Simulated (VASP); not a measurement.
# Tl (Pm-3m) in VASP: a series of runs

The runs below take Tl through electric field gradients, with PBE.

Everything below comes from runs of VASP 6.6.1. Logs are shortened: lines on timing, memory, paths and dates and some standing lists are left out, and cuts for length are marked.

### 1 The cell of the first run

Symmetry: Pm-3m, No. 221, cubic system. The conventional cell has a = 3.185 Å, b = 3.185 Å, c = 3.185 Å, α = 90.00°, β = 90.00°, γ = 90.00°. Tl (site symmetry m-3m) has 6 Tl at 3.19 Å within 4.2 Å.

### 2 Electric field gradients, PBE (volume scaled by 0.9405)

Contents of INCAR:

```
SYSTEM = Tl
PREC = Accurate
ENCUT = 520
EDIFF = 1E-8
ISMEAR = -1
SIGMA = 0.08
LREAL = .False.
LASPH = .True.
NELM = 80
ALGO = Normal
ISIF = 2
LWAVE = .False.
LCHARG = .False.
GGA = PE
LEFG = .True.
NBANDS = 12
```

Contents of KPOINTS:

```
regular mesh
0
Gamma
  13 13 13
  0 0 0
```

Contents of POSCAR:

```
Tl
1.0
    3.1852071078      0.0000000000      0.0000000000
    0.0000000000      3.1852071078      0.0000000000
    0.0000000000      0.0000000000      3.1852071078
Tl
1
Direct
    0.0000000000      0.0000000000      0.0000000000
```

Potentials or basis: VASP PAW PBE potentials, release 64 (Tl_d).

Command:

```bash
$ cat potpaw_PBE.64/Tl_d/POTCAR > POTCAR
$ mpirun -np 1 vasp_std > vasp.out
```

OUTCAR:

```text
SYSTEM = Tl
   PREC = Accurate
   ENCUT = 520
   EDIFF = 1E-8
   ISMEAR = -1
   LREAL = .False.
   LASPH = .True.
   NELM = 80
   ISIF = 2
   GGA = PE

 ion  position               nearest neighbor table
   1  0.000  0.000  0.000-

  LATTYP: Found a simple cubic cell.
 ALAT       =     3.1852071078

  Lattice vectors:

 A1 = (   3.1852071078,   0.0000000000,   0.0000000000)
 A2 = (   0.0000000000,   3.1852071078,   0.0000000000)
 A3 = (   0.0000000000,   0.0000000000,   3.1852071078)

Analysis of symmetry for initial positions (statically):
=====================================================================
 Subroutine PRICEL returns:
 Original cell was already a primitive cell.

 Routine SETGRP: Setting up the symmetry group for a
 simple cubic supercell.

 Subroutine GETGRP returns: Found 48 space group operations
 (whereof 48 operations were pure point group operations)
 out of a pool of 48 trial point group operations.

The static configuration has the point symmetry O_h .

Analysis of symmetry for dynamics (positions and initial velocities):
=====================================================================
 Subroutine PRICEL returns:
 Original cell was already a primitive cell.

 Routine SETGRP: Setting up the symmetry group for a
 simple cubic supercell.

 Subroutine GETGRP returns: Found 48 space group operations
 (whereof 48 operations were pure point group operations)
 out of a pool of 48 trial point group operations.

The dynamic configuration has the point symmetry O_h .

 Subroutine INISYM returns: Found 48 space group operations
 (whereof 48 operations are pure point group operations),
 and found     1 'primitive' translations

----------------------------------------------------------------------------------------

                                     Primitive cell

  volume of cell :      32.3157

  direct lattice vectors                    reciprocal lattice vectors
     3.185207108  0.000000000  0.000000000     0.313951328  0.000000000  0.000000000
     0.000000000  3.185207108  0.000000000     0.000000000  0.313951328  0.000000000
     0.000000000  0.000000000  3.185207108     0.000000000  0.000000000  0.313951328

  length of vectors
     3.185207108  3.185207108  3.185207108     0.313951328  0.313951328  0.313951328

  position of ions in fractional coordinates (direct lattice)
     0.000000000  0.000000000  0.000000000

  ion indices of the primitive-cell ions
   primitive index   ion index
                 1           1

----------------------------------------------------------------------------------------

 KPOINTS: regular mesh

Automatic generation of k-mesh.
 Grid dimensions read from file:
 generate k-points for:   13   13   13

 Generating k-lattice:

  Cartesian coordinates                     Fractional coordinates (reciprocal lattice)
     0.024150102  0.000000000  0.000000000     0.076923077  0.000000000  0.000000000
     0.000000000  0.024150102  0.000000000     0.000000000  0.076923077  0.000000000
     0.000000000  0.000000000  0.024150102     0.000000000  0.000000000  0.076923077

  Length of vectors
     0.024150102  0.024150102  0.024150102

  Shift w.r.t. Gamma in fractional coordinates (k-lattice)
     0.000000000  0.000000000  0.000000000

 Subroutine IBZKPT returns following result:
 ===========================================

 Found     84 irreducible k-points:

 Following reciprocal coordinates:
            Coordinates               Weight
  0.000000  0.000000  0.000000      1.000000
  0.076923  0.000000  0.000000      6.000000
  0.153846  0.000000  0.000000      6.000000
  0.230769  0.000000  0.000000      6.000000
  0.307692  0.000000  0.000000      6.000000
  0.384615  0.000000  0.000000      6.000000
[... 16 lines left out ...]
  0.307692  0.307692  0.000000     12.000000
  0.384615  0.307692  0.000000     24.000000
 [... further k-points ...]
   k-points           NKPTS =     84   k-points in BZ     NKDIM =     84   number of bands    NBANDS=     12
   number of dos      NEDOS =    301   number of ions     NIONS =      1
   total plane-waves  NPLWV =  13824
   dimension x,y,z NGX =    24 NGY =   24 NGZ =   24
   dimension x,y,z NGXF=    48 NGYF=   48 NGZF=   48
   ions per type =               1
   NGX,Y,Z   is equivalent  to a cutoff of  12.53, 12.53, 12.53 a.u.
   NGXF,Y,Z  is equivalent  to a cutoff of  25.05, 25.05, 25.05 a.u.
 SYSTEM =  Tl
   PREC   = accura    normal or accurate (medium, high low for compatibility)
   ISTART =      0    job   : 0-new  1-cont  2-samecut
   ICHARG =      2    charge: 1-file 2-atom 10-const
   ISPIN  =      1    spin polarized calculation?
   LNONCOLLINEAR =      F non collinear calculations
   LSORBIT =      F    spin-orbit coupling
   LASPH  =      T    aspherical Exc in radial PAW
   ENCUT  =  520.0 eV  38.22 Ry    6.18 a.u.   5.92  5.92  5.92*2*pi/ulx,y,z
   NELM   =     80;   NELMIN=  2; NELMDL= -5     # of ELM steps
   EDIFF  = 0.1E-07   stopping-criterion for ELM
   LREAL  =      F    real-space projection
   EDIFFG = 0.1E-06   stopping-criterion for IOM
   NSW    =      0    number of steps for IOM
   IBRION =     -1    ionic relax: 0-MD 1-quasi-New 2-CG
   NFREE  =      0    steps in history (QN), initial steepest desc. (CG)
   ISIF   =      2    stress and relaxation
   ISYM   =      2    0-nonsym 1-usesym 2-fastsym
   POTIM  = 0.5000    time-step for ionic-motion
   TEBEG  =    0.0;   TEEND  =   0.0 temperature during run
   PSTRESS=    0.0 pullay stress
   NELECT =      13.0000    total number of electrons
   NUPDOWN=      -1.0000    fix difference up-down
   EMIN   =  10.00;   EMAX   =-10.00  energy-range for DOS
   EFERMI =   0.00;   METHOD = LEGACY
   ISMEAR =    -1;   SIGMA  =   0.08  broadening in eV -4-tet -1-fermi 0-gaus
   EFERMI_NEDOS =   21; number of points for ismear=-14 and -15
   IALGO  =     38    algorithm
   IMIX   =      4    mixing-type and parameters
     AMIX     =   0.40;   BMIX     =  1.00
     AMIX_MAG =   1.60;   BMIX_MAG =  1.00
  volume/ion in A,a.u.               =      32.32       218.08
  Fermi-wavevector in a.u.,A,eV,Ry     =   1.208514  2.283760 19.871384  1.460506
  Thomas-Fermi vector in A             =   2.344119
   LORBIT       =      0    0 simple, 1 ext, 2 COOP (PROOUT), +10 PAW based schemes
   GGA     = PE    functional components
   LHFCALC =     F    Hartree Fock is set to
   AEXX    =    0.0000 exact exchange contribution
   IVDW    =     0    specifies the selected vdW correction
   LEPSILON=     F    determine dielectric tensor
   LRPA    =     F    only Hartree local field effects (RPA)
 non-spin polarized calculation
  energy-cutoff  :      520.00
  volume of cell :       32.32
 maximum number of plane-waves:       895
 NGX is ok and might be reduce to    24
   NGX = 11   NGY = 11   NGZ = 11

 number of electron      13.0000007 magnetization

 Free energy of the ion-electron system (eV)
  ---------------------------------------------------
  ext. energy  EPLUGINS =         0.00000000
  ---------------------------------------------------
  free energy    TOTEN  =        -2.08595694 eV

  energy without entropy =       -2.07134606  energy(sigma->0) =       -2.07865150

 E-fermi :   5.4783     XC(G=0):  -9.5057

 val. band max:        5.4464192871   @ k =   0.3846   0.2308   0.2308
 cond. band min:       5.5225864709   @ k =   0.4615   0.3077   0.3077
 fundamental gap:      0.0761671838
 Fermi energy:         5.4782545239

 k-point     1 :       0.0000    0.0000    0.0000
  band No.  band energies     occupation
      1      -6.7943      2.00000
      2      -6.7943      2.00000
      3      -5.7884      2.00000
      4      -5.7884      2.00000
      5      -5.7884      2.00000
      6      -4.1845      2.00000
      7      12.1684      0.00000
      8      12.1684      0.00000
      9      12.1684      0.00000
     10      15.0214      0.00000
     11      16.6807      0.00000
     12      16.6807      0.00000

 k-point     2 :       0.0769    0.0000    0.0000
  band No.  band energies     occupation
      1      -6.7903      2.00000
      2      -6.7561      2.00000
      3      -5.8054      2.00000
      4      -5.8054      2.00000
      5      -5.7869      2.00000
      6      -4.0917      2.00000
      7      11.0410      0.00000
      8      12.2831      0.00000
      9      12.2831      0.00000
     10      15.4502      0.00000
     11      16.7004      0.00000
     12      17.5448      0.00000
[... 316 lines left out ...]
 k-point    24 :       0.3846    0.3077    0.0000
  band No.  band energies     occupation
      1      -6.5311      2.00000
      2      -6.3477      2.00000
      3      -6.0155      2.00000
      4      -5.9546      2.00000
      5      -5.8439      2.00000
      6      -0.4809      2.00000
      7       5.1635      1.96165
      8       7.4412      0.00000
      9      12.8355      0.00000
     10      16.2217      0.00000
     11      18.0521      0.00000
     12      20.2488      0.00000

 [... further k-points ...]
[... 5 lines left out ...]
  --------------------------------------------------------------------------------------
  -------------------------------------------------------------------------------------
  Total        0.3127269      0.3127269      0.3127269      0.0000000      0.0000000     -0.0000000
  in kB       15.5046776     15.5046776     15.5046776      0.0000000      0.0000000     -0.0000000
  external PRESSURE =      15.5046776 kB  Pullay stress =       0.0000000 kB

 VOLUME and BASIS-vectors are now :
 -----------------------------------------------------------------------------
  energy-cutoff  :      520.00
  volume of cell :       32.32
      direct lattice vectors                 reciprocal lattice vectors
     3.185207108  0.000000000  0.000000000     0.313951328  0.000000000  0.000000000
     0.000000000  3.185207108  0.000000000     0.000000000  0.313951328  0.000000000
     0.000000000  0.000000000  3.185207108     0.000000000  0.000000000  0.313951328

 POSITION                                       TOTAL-FORCE (eV/Angst)
 -----------------------------------------------------------------------------------
      0.00000      0.00000      0.00000         0.000000      0.000000      0.000000
 -----------------------------------------------------------------------------------
    total drift:                                0.000000      0.000000      0.000000

  FREE ENERGIE OF THE ION-ELECTRON SYSTEM (eV)
  ---------------------------------------------------
  free  energy   TOTEN  =        -2.0859569351 eV

  energy  without entropy=       -2.0713460578  energy(sigma->0) =       -2.07865150

 Electric field gradients (V/A^2)
---------------------------------------------------------------------
 ion       V_xx      V_yy      V_zz      V_xy      V_xz      V_yz
---------------------------------------------------------------------
   1       0.000     0.000     0.000    -0.000     0.000    -0.000
---------------------------------------------------------------------

 Electric field gradients after diagonalization (V/A^2)
 (convention: |V_zz| > |V_xx| > |V_yy|)
----------------------------------------------------------------------
 ion       V_xx      V_yy      V_zz     asymmetry (V_yy - V_xx)/ V_zz
----------------------------------------------------------------------
   1       0.000     0.000     0.000      -0.595
----------------------------------------------------------------------

           NMR quadrupolar parameters

 Cq : quadrupolar parameter    Cq=e*Q*V_zz/h
 eta: asymmetry parameters     (V_yy - V_xx)/ V_zz
 Q  : nuclear electric quadrupole moment in mb (millibarn)
----------------------------------------------------------------------
 ion       Cq(MHz)       eta       Q (mb)
----------------------------------------------------------------------
   1       0.000      -0.595       1.000
----------------------------------------------------------------------
```

It took 16 s on 1 thread of Intel Xeon Platinum 8175M at 2.50GHz (Skylake/Cascade Lake), shared host; peak memory 0.16 GiB.

Results:

```
Free energy : -2.0860 eV
Pressure    : 1.6 GPa
```

Levels at points of the mesh, in eV from the Fermi level:
| k point | band 3 | band 4 | band 5 | band 6 | band 7 | band 8 | band 9 | band 10 |
| --- | --- | --- | --- | --- | --- | --- | --- | --- |
| (0.00, 0.00, 0.00) | -11.27 | -11.27 | -11.27 | -9.66 | 6.69 | 6.69 | 6.69 | 9.54 |

Caveat: without QUAD_EFG the Cq values of the log hold for a quadrupole moment of 1 mb, not for the nuclei; spin-orbit coupling is left out, which moves the levels of the heavy elements.

[end of part 1 of 2]
